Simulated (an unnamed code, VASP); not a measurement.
## ZnSnO2: VASP beside the unnamed code

```
CELL_PARAMETERS angstrom
4.06421 0.00000 0.00000
0.00000 4.06421 0.00000
0.00000 0.00000 3.44428
ATOMIC_POSITIONS crystal
Zn 0.00000 0.00000 0.00000
Sn 0.50000 0.50000 0.50000
O 0.50000 0.00000 0.00000
O 0.00000 0.50000 0.00000
```

Alike in both runs: functional PBE; k mesh 4 × 4 × 6; occupations gaussian, width 0.1 eV; no spin polarisation.

The unnamed code relaxed the structure, and its values are those at the end. VASP's run is a single point on that final structure, the one shown.

```csv
,VASP,unnamed code
version,VASP 6.6.1,unnamed code
potentials or method,"VASP PAW PBE potentials, release 64 (Zn, Sn_d, O), cutoff 520 eV","scalar-relativistic, plane waves, PAW"
valence electrons in the cell,38,38
```

The unnamed code gave:

```
gap on the k mesh at the Fermi level (eV) : none
pressure (GPa)                            : 0.1
```

Question: Estimate VASP's values.

Answer: gap on the k mesh at the Fermi level (eV): none; pressure (GPa): 0.3.

A gap of «none» marks a metal or a gap that the smearing closes.

The k mesh is coarse, so the values compare programs but aren't converged.

How long it took:

- unnamed code: 14 s of wall time on 1 thread of an AMD EPYC 9R45 (Zen 5), started by `dft run input.yaml --threads 1 --pin off --max-ram 2048MiB --backend cpu --events-out ev --progress --plain --runs-dir out`.

Each time is that of a single run on a host shared with other jobs, which can slow it. The unnamed code's time covers its whole relaxation, of 14 steps. The unnamed code was a development build. These times show the scale of the cost.
